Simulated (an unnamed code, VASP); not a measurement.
## One calculation of Cu, two programs

Contents of INCAR:

```
SYSTEM = Cu
PREC     = Accurate       ! precision mode
ENCUT    = 820            ! plane-wave cutoff, eV
EDIFF    = 1E-6           ! SCF threshold, eV
ISMEAR   = 0              ! smearing method
SIGMA    = 0.15           ! smearing width, eV
LREAL    = .FALSE.        ! projectors in reciprocal space
LASPH    = .TRUE.         ! aspherical terms in the spheres
NELM     = 120            ! most SCF steps
ALGO     = Normal         ! electronic algorithm
ISIF     = 2              ! what is computed and relaxed
LWAVE    = .FALSE.        ! write WAVECAR
LCHARG   = .FALSE.        ! write CHGCAR
GGA      = CA             ! functional
NBANDS   = 16             ! bands
GGA_COMPAT= .FALSE.
```

KPOINTS

```
regular mesh
0
G
  22 22 22
  0 0 0
```

POSCAR

```
Cu
1.0
   -1.4273957576      1.4273957576      1.3746000000
    1.4273957576     -1.4273957576      1.3746000000
    1.4273957576      1.4273957576     -1.3746000000
Cu
1
Direct
    0.0000000000      0.0000000000      0.0000000000
```

Input for the unnamed code:

```yaml
crystal:
  lattice:
    - [-1.4273957576, 1.4273957576, 1.3746]
    - [1.4273957576, -1.4273957576, 1.3746]
    - [1.4273957576, 1.4273957576, -1.3746]
  atoms:
    - { symbol: Cu, position: [0.0, 0.0, 0.0] }
basis:
  ecutwfc: 520.0
kpoints:
  mp_grid: { grid: [22, 22, 22] }
hamiltonian:
  xc: lda
  pseudopotentials: { kind: paw, paw: { folder: soft_1 } }
scf:
  occupations: { method: gaussian, width: 0.15 }
output:
  forces: true
  stress: true
  eigenvalues: true
```

Alike in both runs: task single point; functional LDA; k mesh 22 × 22 × 22; occupations gaussian, width 0.15 eV; no spin polarisation.

|  | VASP | unnamed code |
| --- | --- | --- |
| version | VASP 6.6.1 | unnamed code |
| potentials or method | VASP PAW LDA potentials, release 64 (Cu_sv_GW) | scalar-relativistic, plane waves, PAW |
| plane-wave cutoff (eV) | 820 | 520 |
| valence electrons in the cell | 19 | 19 |

```tsv
	VASP	unnamed code	unnamed code less VASP
gap on the k mesh at the Fermi level (eV)	none	none	-
pressure (GPa)	-4.9	-4.4	+0.53
traceless stress, the component that is largest in VASP (GPa)	-0.32	-0.33	-0.011
```

The unnamed code warns that its potentials were made for another functional, while VASP's fit it. LDA's correlation is that of Perdew and Zunger in VASP and of Perdew and Wang (1992) in the unnamed code. A gap of «none» marks a metal or a gap that the smearing closes.

Time and hardware:

- unnamed code: 3.4 s of wall time on 1 thread of an AMD EPYC 9R45 (Zen 5), started by `dft run input.yaml --threads 1 --pin off --max-ram 2048MiB --backend cpu --events-out ev --progress --plain --runs-dir out`.

Each run was timed once on a shared host, so it is rough. A run may also have computed things that aren't shown. The unnamed code was a development build.
